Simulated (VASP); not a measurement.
Runs of VASP 6.6.1 on MgIn2N2. The structure is that of space group R-3m (No. 166), or close to it. The cells are those of the table. 

```csv
level,U,cell,k mesh,smearing,gap on the mesh (eV),pressure (GPa),largest force (eV/Å)
BLYP+U,In d U = 1.6 eV,"a = 8.008 Å, angles 24.1°, 5 atoms",2 × 2 × 2,gaussian 0.1 eV,(b),3.4,0.55
PBE+D3(BJ),-,"a = 7.987 Å, angles 24.1°, 5 atoms",2 × 2 × 2,methfessel-paxton 0.1 eV,0.10,(a),0.60
PBE,-,"a = 9.147 Å, angles 24.1°, 5 atoms","1 × 1 × 2, shifted",gaussian 0.0022 eV,-,-16.0,1.29
PBE,-,"a = 8.008 Å, angles 24.1°, 5 atoms",3 × 3 × 3,gaussian 0.1 eV,1.16,0.0,0.11
PBE,-,"a = 8.008 Å, angles 24.1°, 5 atoms",3 × 3 × 3,tetrahedron,1.16,0.0,0.11
```

Alike in all rows: task single point; potentials or basis VASP PAW PBE potentials, release 64 (Mg, In_d, N); no spin polarisation; cutoff (eV) 600.

Q: Fill in the values left out.

A: (a) -2.6; (b) 0.11.

Caveats: all runs use coarse meshes; spin-orbit coupling is left out, which moves the levels of the heavy elements; the PAW data sets were made with another functional, which shifts forces and pressure a little (at least some runs); forces of over 1 eV/Å act on the atoms, so gaps and moduli don't describe the material at rest (at least some runs).

A k mesh can miss the band edges, and the runs leave out spin-orbit coupling on In.

Wall times with 5 atoms in the input: PBE single point (3 runs), 78 s to 1.8 min each on one MPI rank of Intel Xeon 8481C; PBE+D3(BJ) single point, 2.1 min on one MPI rank of Intel Xeon (Emerald Rapids); BLYP+U single point, 3.1 min on one MPI rank of Intel Xeon 8481C. Launch command: `mpirun -np 1 vasp_std > vasp.out`. The times give a sense of scale, and aren't a controlled comparison. The hosts were shared, so the times are rough.
